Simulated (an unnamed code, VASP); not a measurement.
GaP in VASP and in the unnamed code

INCAR

```
SYSTEM = GaP
PREC = Accurate ; ENCUT = 500
EDIFF = 1E-6 ; ISMEAR = 0
SIGMA = 0.1 ; LREAL = .FALSE.
LASPH = .TRUE. ; NELM = 120
ALGO = Normal ; ISIF = 2
LWAVE = .FALSE. ; LCHARG = .TRUE.
GGA = CA ; LELF = .TRUE.
LVHAR = .TRUE. ; NBANDS = 16
GGA_COMPAT = .FALSE.
```

KPOINTS

```
Automatic mesh
0
G
  6 6 6
  0 0 0
```

File POSCAR:

```
GaP
1.0
    0.0000000000      2.7200000000      2.7200000000
    2.7200000000      0.0000000000      2.7200000000
    2.7200000000      2.7200000000      0.0000000000
Ga P
1 1
Direct
    0.0000000000      0.0000000000      0.0000000000
    0.2500000000      0.2500000000      0.2500000000
```

Input for the unnamed code:

```yaml
crystal:
  lattice:
    - [0.0, 2.72, 2.72]
    - [2.72, 0.0, 2.72]
    - [2.72, 2.72, 0.0]
  atoms:
    - { symbol: Ga, position: [0.0, 0.0, 0.0] }
    - { symbol: P, position: [0.25, 0.25, 0.25] }
basis:
  ecutwfc: 420
kpoints:
  mp_grid: { grid: [6, 6, 6] }
hamiltonian:
  xc: lda
  pseudopotentials: { kind: paw, paw: { folder: soft_1 } }
scf:
  occupations: { method: gaussian, width: 0.1 }
output:
  forces: true
  stress: true
  eigenvalues: true
```

Alike in both runs: task single point; functional LDA; k mesh 6 × 6 × 6; occupations gaussian, width 0.1 eV; no spin polarisation.

```csv
,VASP,unnamed code
version,VASP 6.6.1,unnamed code
potentials or method,"VASP PAW LDA potentials, release 64 (Ga_d, P), cutoff 500 eV","scalar-relativistic, plane waves, PAW"
valence electrons in the cell,18,18
```

The unnamed code gave:

```
gap on the k mesh at the Fermi level (eV) : 1.48
least direct gap on the mesh (eV)         : 1.65
pressure (GPa)                            : -2.3
```

Estimate VASP's values.

gap on the k mesh at the Fermi level (eV): 1.48; least direct gap on the mesh (eV): 1.68; pressure (GPa): -2.2.

LDA's correlation is that of Perdew and Zunger in VASP and of Perdew and Wang (1992) in the unnamed code.

Time and hardware:

|  | VASP | unnamed code |
| --- | --- | --- |
| wall time | not given | 0.53 s |
| run on | 1 core | 4 threads |
| processor | Intel Xeon 6975P-C | Intel Xeon Platinum 8259CL (Skylake/Cascade Lake) |
| launch command | `mpirun -np 1 vasp_std > vasp.out` | `dft run input.yaml --threads 4 --pin off --max-ram 10240MiB --backend cpu --events-out ev --progress --plain --runs-dir out` |

Each time is that of a single run on a host shared with other jobs, which can slow it. A time includes anything else that the run computed. The unnamed code was a development build. These times show the scale of the cost.
